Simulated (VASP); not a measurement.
## Ga2O3: single point with RPBE

Crystal: Ga2O3.

```
Ga O
1.0
     2.54937    1.47188    4.58535
    -2.54937    1.47188    4.58535
     0.00000   -2.94376    4.58535
Ga O
4 6
Direct
  0.85570 0.85570 0.85570
  0.64430 0.64430 0.64430
  0.14430 0.14430 0.14430
  0.35570 0.35570 0.35570
  0.05336 0.44664 0.75000
  0.75000 0.05336 0.44664
  0.44664 0.75000 0.05336
  0.94664 0.55336 0.25000
  0.25000 0.94664 0.55336
  0.55336 0.25000 0.94664
```

* Program: VASP 6.6.1
* Task: single point
* Functional: RPBE
* Potentials or basis: VASP PAW PBE potentials, release 64 (Ga_d, O)
* Cutoff: 600 eV
* k mesh: 6 × 6 × 6
* Occupations: gaussian, width 0.02 eV
* Spin: no spin polarisation
* Dipole correction: no
* Further INCAR settings: ALGO = Normal; EDIFF = 1e-06; NBANDS = 55

| Property | Result |
| --- | --- |
| Pressure | 0.5 GPa |
| Largest force | 0.033 eV/Å |
| Band gap on the k mesh | 2.22 eV (least direct gap 2.43 eV) |

Forces on the atoms (eV/Å):
```
Ga   0.000  0.000  0.033
Ga   0.000  0.000 -0.033
Ga   0.000  0.000 -0.033
Ga   0.000  0.000  0.033
O    0.016  0.000  0.000
O   -0.008  0.014  0.000
O   -0.008 -0.014  0.000
O   -0.016  0.000  0.000
O    0.008 -0.014  0.000
O    0.008  0.014  0.000
```

Levels at points of the mesh, in eV from the valence-band top:
| k point | band 41 | band 42 | band 43 | band 44 | band 45 | band 46 | band 47 | band 48 |
| --- | --- | --- | --- | --- | --- | --- | --- | --- |
| (0.00, 0.00, 0.00) | -0.31 | -0.30 | -0.21 | -0.21 | 2.22 | 6.16 | 6.50 | 8.39 |
| (0.50, 0.00, 0.00) | -0.88 | -0.88 | -0.14 | -0.14 | 5.83 | 5.83 | 6.24 | 6.24 |
| (0.50, 0.50, 0.00) | -0.79 | -0.68 | -0.26 | -0.15 | 5.93 | 6.17 | 7.08 | 7.10 |
| (0.50, 0.50, 0.50) | -0.28 | -0.28 | -0.28 | -0.28 | 5.31 | 5.31 | 7.33 | 7.33 |

Wall time 6.8 min on 1 thread of Oxide Virtual Turin-like Processor (shared host), peak memory 0.36 GiB.

Caveat: the PAW data sets were made with another functional, which shifts forces and pressure a little. A k mesh can miss the band edges.
